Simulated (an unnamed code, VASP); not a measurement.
# Ge in VASP and in the unnamed code

```
Ge
1.0
     3.99697    0.00000    0.00000
    -1.99848    3.46148    0.00000
     0.00000    0.00000    6.59637
Ge
4
Direct
  0.66667 0.33333 0.10839
  0.33333 0.66667 0.56291
  0.66667 0.33333 0.43709
  0.33333 0.66667 0.93709
```

Alike in both runs: task single point; functional PBEsol; k mesh 12 × 12 × 8; occupations gaussian, width 0.15 eV; no spin polarisation.

|  | VASP | unnamed code |
| --- | --- | --- |
| version | VASP 6.6.1 | unnamed code |
| potentials or method | VASP PAW PBE potentials, release 64 (Ge_d) | scalar-relativistic, plane waves, PAW |
| plane-wave cutoff (eV) | 520 | 420 |
| valence electrons in the cell | 56 | 56 |

```tsv
	VASP	unnamed code	unnamed code less VASP
gap on the k mesh at the Fermi level (eV)	none	none	-
pressure (GPa)	1.9	2.0	+0.06
traceless stress, the component that is largest in VASP (GPa)	8.15	8.17	+0.025
rms of the force components (eV/Å)	1.829	1.830	+0.0008
```

VASP's potentials were made for PBE, not for PBEsol. Atom by atom the forces differ by 0.002 eV/Å (rms over components). A gap of «none» marks a metal or a gap that the smearing closes. The functional is the same, so the differences come from potentials, cutoffs and numerics.

How long it took:

- unnamed code: 18 s of wall time on 1 thread of an Intel Xeon Platinum 8488C (Sapphire Rapids), started by `dft run input.yaml --threads 1 --pin off --max-ram 2560MiB --backend cpu --events-out ev --progress --plain --runs-dir out`.

Each time is that of a single run on a shared host, so it is rough. A time includes anything else that the run computed. The unnamed code was a development build. These times show the scale of the cost.
